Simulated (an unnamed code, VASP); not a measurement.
# Ge: VASP beside the unnamed code

The input INCAR:

```
SYSTEM = Ge
ALGO = Normal
EDIFF = 1E-6
ENCUT = 520
ISIF = 2
ISMEAR = -1
LASPH = .TRUE.
LCHARG = .FALSE.
LREAL = .FALSE.
LWAVE = .FALSE.
NBANDS = 21
NELM = 80
PREC = Accurate
SIGMA = 0.05
```

The input KPOINTS:

```
k-points
0
G
  5 5 5
  0 0 0
```

File POSCAR:

```
Ge
1.0
    0.0000000000      2.8147752533      2.8147752533
    2.8147752533      0.0000000000      2.8147752533
    2.8147752533      2.8147752533      0.0000000000
Ge
2
Direct
    0.5000000000      0.5000000000      0.5000000000
    0.7500000000      0.7500000000      0.7500000000
```

Input for the unnamed code:

```yaml
crystal:
  lattice:
    - [0.0, 2.8147752533, 2.8147752533]
    - [2.8147752533, 0.0, 2.8147752533]
    - [2.8147752533, 2.8147752533, 0.0]
  atoms:
    - { symbol: Ge, position: [0.5, 0.5, 0.5] }
    - { symbol: Ge, position: [0.75, 0.75, 0.75] }
hamiltonian:
  xc: lda
  pseudopotentials:
    kind: paw
    paw:
      Ge: "pseudopotentials/Ge.paw"
basis:
  ecutwfc: 420
  fft_grid_basis: typed
kpoints:
  mp_grid: { grid: [5, 5, 5], shift: [0, 0, 0] }
magnetization:
  spin_polarized: false
scf:
  occupations: { method: fermi_dirac, width: 0.05 }
  lower_state_search: "off"
output:
  stress: true
  write_density: true
  write_potential: true
  elf: true
  volumetric_format: npy
```

Alike in both runs: task single point; functional LDA; k mesh 5 × 5 × 5; occupations fermi-dirac, width 0.05 eV; no spin polarisation.

```csv
,VASP,unnamed code
version,VASP 6.6.1,unnamed code
potentials or method,"VASP PAW LDA potentials, release 64 (Ge_d), cutoff 520 eV","plane waves (420 eV) with PAW, scalar-relativistic"
valence electrons in the cell,28,28
```

|  | VASP | unnamed code | unnamed code less VASP |
| --- | --- | --- | --- |
| pressure (GPa) | 0.2 | 0.0 | -0.16 |

LDA's correlation is that of Perdew and Zunger in VASP and of Perdew and Wang (1992) in the unnamed code.

The k mesh is coarse, so the values compare programs but aren't converged.

Run times:

- unnamed code: 0.56 s of wall time on 2 threads of an Arm Neoverse V1, started by `dft run input.yaml --threads 2 --pin off --max-ram 5120MiB --backend cpu --events-out ev --progress --plain --runs-dir out`.

Each run was timed once on a shared host, so it is rough. A run may also have computed things that aren't shown. The unnamed code was a development build.
